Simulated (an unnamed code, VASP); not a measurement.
Ir: VASP beside the unnamed code

INCAR

```
ALGO = Normal ; EDIFF = 1E-7
ENCUT = 520 ; ISIF = 2
ISMEAR = 0 ; LASPH = T
LCHARG = T ; LELF = T
LREAL = F ; LVHAR = T
LWAVE = F ; NBANDS = 16
NELM = 80 ; PREC = Accurate
SIGMA = 0.05
```

The input KPOINTS:

```
k-points
0
Gamma
  3 13 4
```

Contents of POSCAR:

```
Ir
1.0
   11.7279152614      0.0000000000      0.0000000000
    0.0000000000      2.1402611286      0.0000000000
    0.0000000000      0.0000000000      6.8929375647
Ir
2
Direct
    0.2500000000      0.0000000000      0.1639880000
    0.7500000000      0.0000000000      0.8360120000
```

Input for the unnamed code:

```yaml
crystal:
  lattice:
    - [11.727915261353864, 0.0, 0.0]
    - [0.0, 2.140261128555918, 0.0]
    - [0.0, 0.0, 6.892937564654493]
  atoms:
    - { symbol: Ir, position: [0.25, 0.0, 0.163988] }
    - { symbol: Ir, position: [0.75, 0.0, 0.836012] }
basis:
  ecutwfc: 450.0
kpoints:
  mp_grid:
    grid: [3, 13, 4]
hamiltonian:
  xc: lda
  pseudopotentials:
    kind: paw
scf:
  occupations:
    method: gaussian
    width: 0.05
output:
  stress: true
```

Alike in both runs: task single point; functional LDA; k mesh 3 × 13 × 4; occupations gaussian, width 0.05 eV; no spin polarisation.

```csv
,VASP,unnamed code
version,VASP 6.6.1,unnamed code
potentials or method,"VASP PAW LDA potentials, release 64 (Ir), cutoff 520 eV","plane waves, PAW"
valence electrons in the cell,18,34
```

VASP gave:

| Item | Value |
| --- | --- |
| pressure (GPa) | 3.4 |
| traceless stress, the component that is largest in VASP (GPa) | 6.99 |

Task: Estimate the unnamed code's values.

Result: Pressure (GPa): 3.7; traceless stress, the component that is largest in VASP (GPa): 7.54.

LDA's correlation is that of Perdew and Zunger in VASP and of Perdew and Wang (1992) in the unnamed code. VASP's potentials hold 18 valence electrons a cell and the unnamed code's 34, so a difference there can come from the potentials and not from the codes.

Neither program's run includes spin-orbit coupling.
